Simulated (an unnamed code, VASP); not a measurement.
**One calculation of CdS, two programs**

```
Cd S
1.0
     0.00000    2.90280    2.90280
     2.90280    0.00000    2.90280
     2.90280    2.90280    0.00000
Cd S
1 1
Direct
  0.00000 0.00000 0.00000
  0.25000 0.25000 0.25000
```

Alike in both runs: task single point; functional PBE; k mesh 6 × 6 × 6; no spin polarisation.

|  | VASP | unnamed code |
| --- | --- | --- |
| version | VASP 6.6.1 | unnamed code |
| potentials or method | VASP PAW PBE potentials, release 64 (Cd_sv_GW, S) | plane waves, PAW |
| plane-wave cutoff (eV) | 630 | 420 |
| occupations | gaussian, width 0.01 eV | fixed |
| valence electrons in the cell | 26 | 26 |

```tsv
	VASP	unnamed code	unnamed code less VASP
gap on the k mesh at the Fermi level (eV)	1.17	1.17	+0.001
pressure (GPa)	3.7	3.8	+0.12
```

Time and hardware:

|  | VASP | unnamed code |
| --- | --- | --- |
| wall time | not given | 0.71 s |
| run on | 1 core | 2 threads |
| processor | Intel Xeon Platinum 8259CL (Skylake/Cascade Lake) | Arm Neoverse V2 |
| launch command | `mpirun -np 1 vasp_std > vasp.out` | `dft run input.yaml --threads 2 --pin off --max-ram 2764MiB --backend cpu --events-out ev --progress --plain --runs-dir out` |

Each time is that of a single run on a host shared with other jobs, which can slow it. A run may also have computed things that aren't shown. The unnamed code was a development build. These times show the scale of the cost.
